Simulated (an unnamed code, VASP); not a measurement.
LiNbO3 in VASP and in the unnamed code

INCAR

```
SYSTEM = LiNbO3
  ALGO = Normal
  EDIFF = 1E-7
  ENCUT = 520
  GGA = PE
  ISIF = 2
  ISMEAR = 0
  LASPH = .TRUE.
  LCHARG = .TRUE.
  LELF = .TRUE.
  LREAL = .FALSE.
  LVHAR = .TRUE.
  LWAVE = .FALSE.
  NBANDS = 45
  NELM = 100
  PREC = Accurate
  SIGMA = 0.05
```

Contents of KPOINTS:

```
k-points
0
G
  6 6 6
  0 0 0
```

POSCAR

```
LiNbO3
1.0
    2.4287000000      1.4022105989      4.7517666666
   -2.4287000000      1.4022105989      4.7517666666
    0.0000000000     -2.8044211975      4.7517666667
Li Nb O
2 2 6
Direct
    0.2500000000      0.2500000000      0.2500000000
    0.7500000000      0.7500000000      0.7500000000
    0.0000000000      0.0000000000      0.0000000000
    0.5000000000      0.5000000000      0.5000000000
    0.1303353734      0.3696646266      0.7500000000
    0.7500000000      0.1303353734      0.3696646266
    0.3696646266      0.7500000000      0.1303353734
    0.8696646266      0.6303353734      0.2500000000
    0.2500000000      0.8696646266      0.6303353734
    0.6303353734      0.2500000000      0.8696646266
```

Input for the unnamed code:

```yaml
crystal:
  lattice:
    - [2.4287, 1.4022105989, 4.7517666666]
    - [-2.4287, 1.4022105989, 4.7517666666]
    - [0.0, -2.8044211975, 4.7517666667]
  atoms:
    - { symbol: Li, position: [0.25, 0.25, 0.25] }
    - { symbol: Li, position: [0.75, 0.75, 0.75] }
    - { symbol: Nb, position: [0.0, 0.0, 0.0] }
    - { symbol: Nb, position: [0.5, 0.5, 0.5] }
    - { symbol: O, position: [0.1303353734, 0.3696646266, 0.75] }
    - { symbol: O, position: [0.75, 0.1303353734, 0.3696646266] }
    - { symbol: O, position: [0.3696646266, 0.75, 0.1303353734] }
    - { symbol: O, position: [0.8696646266, 0.6303353734, 0.25] }
    - { symbol: O, position: [0.25, 0.8696646266, 0.6303353734] }
    - { symbol: O, position: [0.6303353734, 0.25, 0.8696646266] }
basis:
  ecutwfc: 520.0
kpoints:
  mp_grid: { grid: [6, 6, 6] }
hamiltonian:
  xc: pbe
  pseudopotentials: { kind: paw, paw: { folder: soft_1 } }
scf:
  occupations: { method: gaussian, width: 0.05 }
output:
  forces: true
  stress: true
  eigenvalues: true
```

Alike in both runs: task single point; functional PBE; k mesh 6 × 6 × 6; occupations gaussian, width 0.05 eV; no spin polarisation.

|  | VASP | unnamed code |
| --- | --- | --- |
| version | VASP 6.6.1 | unnamed code |
| potentials or method | VASP PAW PBE potentials, release 64 (Li_sv, Nb_sv, O) | scalar-relativistic, plane waves, PAW |
| plane-wave cutoff (eV) | 520 | 520 |
| valence electrons in the cell | 68 | 68 |

The unnamed code gave:

| Property | Result |
| --- | --- |
| gap on the k mesh at the Fermi level (eV) | 2.63 |
| least direct gap on the mesh (eV) | 2.74 |
| rms of the force components (eV/Å) | 0.461 |

**Question.** Estimate VASP's values.

**Answer.** gap on the k mesh at the Fermi level (eV): 2.60; least direct gap on the mesh (eV): 2.72; rms of the force components (eV/Å): 0.441.

Atom by atom the forces differ by 0.020 eV/Å (rms over components). The functional is the same, so the differences come from potentials, cutoffs and numerics.

Noted on VASP's run: the cutoff is under 1.25 times that of the potentials, so the pressure is a little rough.

How long it took:

|  | VASP | unnamed code |
| --- | --- | --- |
| wall time | not given | 10 s |
| run on | 1 core | 2 threads |
| processor | Intel Xeon 6975P-C (Granite Rapids) | Arm Neoverse N1 |
| launch command | `mpirun -np 1 vasp_std > vasp.out` | `dft run input.yaml --threads 2 --pin off --max-ram 4096MiB --backend cpu --events-out ev --progress --plain --runs-dir out` |

Each time is that of a single run on a host shared with other jobs, which can slow it. A time includes anything else that the run computed. The unnamed code was a development build.
